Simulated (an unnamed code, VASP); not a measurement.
## InP: VASP beside the unnamed code

INCAR

```
SYSTEM = InP
PREC = Accurate ; ENCUT = 600
EDIFF = 1E-7 ; ISMEAR = 0
SIGMA = 0.1 ; LREAL = .False.
LASPH = .True. ; NELM = 80
ALGO = Normal ; ISIF = 3
LWAVE = .False. ; LCHARG = .False.
GGA = PE ; IBRION = 2
NSW = 100 ; EDIFFG = -0.005
```

The input KPOINTS:

```
Automatic mesh
0
Gamma
  14 14 14
  0 0 0
```

The input POSCAR:

```
InP
1.0
    0.0000000000      2.7684979508      2.7684979508
    2.7684979508      0.0000000000      2.7684979508
    2.7684979508      2.7684979508      0.0000000000
In P
1 1
Direct
    0.0000000000      0.0000000000      0.0000000000
    0.5000000000      0.5000000000      0.5000000000
```

Input for the unnamed code:

```yaml
crystal:
  lattice:
    - [0.0, 2.7684979557, 2.7684979557]
    - [2.7684979557, 0.0, 2.7684979557]
    - [2.7684979557, 2.7684979557, 0.0]
  atoms:
    - { symbol: In, position: [0.0, 0.0, 0.0] }
    - { symbol: P, position: [0.5, 0.5, 0.5] }
basis:
  ecutwfc: 420
kpoints:
  mp_grid: { grid: [14, 14, 14] }
hamiltonian:
  xc: pbe
scf:
  occupations: { method: gaussian, width: 0.1 }
output:
  forces: true
  stress: true
  eigenvalues: true
relax:
  adjacent_minimum: "off"
  f_tol: 0.005
  max_steps: 80
  cell: { stress_tol: 0.05 }
```

Alike in both runs: task relaxation of cell and atoms; functional PBE; k mesh 14 × 14 × 14; occupations gaussian, width 0.1 eV; no spin polarisation.

|  | VASP | unnamed code |
| --- | --- | --- |
| version | VASP 6.6.1 | unnamed code |
| potentials or method | VASP PAW PBE potentials, release 64 (In_d, P) | scalar-relativistic, plane waves, PAW |
| plane-wave cutoff (eV) | 600 | 420 |
| valence electrons in the cell | 18 | 18 |

```csv
,VASP,unnamed code,unnamed code less VASP
"gap on the k mesh at the Fermi level, each at its own relaxed structure (eV)",none,none,-
relaxed volume (Å³/atom),21.26,21.26,-0.001
relaxed length of the cell vector where the two differ most in proportion (Å),3.918,3.918,-0.0001
```

A gap of «none» marks a metal or a gap that the smearing closes.

Run times:

|  | VASP | unnamed code |
| --- | --- | --- |
| wall time | not given | 5.8 s |
| run on | 1 core | 1 thread |
| processor | Intel Xeon 6975P-C (Granite Rapids) | AMD EPYC 9R45 (Zen 5) |
| launch command | `mpirun -np 1 vasp_std > vasp.out` | `dft run input.yaml --threads 1 --pin off --max-ram 3072MiB --backend cpu --events-out ev --progress --plain --runs-dir out` |

Each run was timed once on a host shared with other jobs, which can slow it. The unnamed code's time covers its whole relaxation, of 4 steps. The unnamed code was a development build. These times show the scale of the cost.
